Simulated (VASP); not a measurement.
# AlAs: single point with r2SCAN

AlAs:

```xyz
2
Lattice="0.0000 2.8389 2.8389 2.8389 0.0000 2.8389 2.8389 2.8389 0.0000" Properties=species:S:1:pos:R:3 pbc="T T T"
Al    0.0000    0.0000    0.0000
As    1.4195    1.4195    1.4195
```

```json
{"Program": "VASP 6.6.1", "Task": "single point", "Functional": "r2SCAN", "Potentials or basis": "VASP PAW PBE potentials, release 64 (Al, As)", "Cutoff": "550 eV", "k mesh": "2 × 2 × 2", "Occupations": "gaussian, width 0.01 eV", "Spin": "no spin polarisation"}
```

| Property | Result |
| --- | --- |
| Pressure | 4.9 GPa |
| Band gap on the k mesh | 1.62 eV, indirect (least direct gap 2.63 eV) |

Levels at points of the mesh, in eV from the valence-band top:
| k point | band 1 | band 2 | band 3 | band 4 | band 5 | band 6 | band 7 | band 8 |
| --- | --- | --- | --- | --- | --- | --- | --- | --- |
| (0.00, 0.00, 0.00) | -12.22 | 0.00 | 0.00 | 0.00 | 2.63 | 4.56 | 4.56 | 4.56 |
| (0.50, 0.00, 0.00) | -10.71 | -5.73 | -0.86 | -0.86 | 2.52 | 4.94 | 4.94 | 8.14 |
| (0.50, 0.50, 0.00) | -10.12 | -5.58 | -2.26 | -2.26 | 1.62 | 2.53 | 11.03 | 11.03 |

It took 18 s on 1 thread of Intel Xeon 6975P-C (shared host), peak memory 0.18 GiB.

Caveat: the k points lie up to 0.96 Å⁻¹ apart; the PAW data sets were made with another functional, which shifts forces and pressure a little. A k mesh can miss the band edges.
